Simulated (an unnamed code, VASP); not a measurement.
## Two plane-wave programs on CaOs

```
Ca Os
1.0
     1.51057    0.87213    4.76030
    -1.51057    0.87213    4.76030
     0.00000   -1.74426    4.76030
Ca Os
1 1
Cartesian
  0.0000 0.0000 0.0000
  0.0000 0.0000 7.1404
```

Alike in both runs: functional PBE; k mesh 21 × 21 × 21; occupations gaussian, width 0.1 eV; no spin polarisation.

The unnamed code relaxed the structure, and its values are those at the end. VASP's run is a single point on that final structure, the one shown.

|  | VASP | unnamed code |
| --- | --- | --- |
| version | VASP 6.6.1 | unnamed code |
| potentials or method | VASP PAW PBE potentials, release 64 (Ca_sv, Os) | scalar-relativistic, plane waves, PAW |
| plane-wave cutoff (eV) | 520 | 420 |
| valence electrons in the cell | 18 | 26 |

|  | VASP | unnamed code | unnamed code less VASP |
| --- | --- | --- | --- |
| gap on the k mesh at the Fermi level (eV) | none | none | - |
| pressure (GPa) | 0.1 | 0.0 | -0.09 |

A gap of «none» marks a metal or a gap that the smearing closes. With one functional, cell and mesh, what is left measures potentials, basis and numerics. VASP's potentials hold 18 valence electrons a cell and the unnamed code's 26, so a difference there can come from the potentials and not from the codes.

Spin-orbit coupling is off throughout.

Cost of the runs:

- unnamed code: 145 s of wall time on 1 thread of an Arm Neoverse V1, started by `dft run input.yaml --threads 1 --pin off --max-ram 2048MiB --backend cpu --events-out ev --progress --plain --runs-dir out`.

Each time is that of a single run on a shared host, so it is rough. The unnamed code's time covers its whole relaxation, of 5 steps. The unnamed code was a development build.
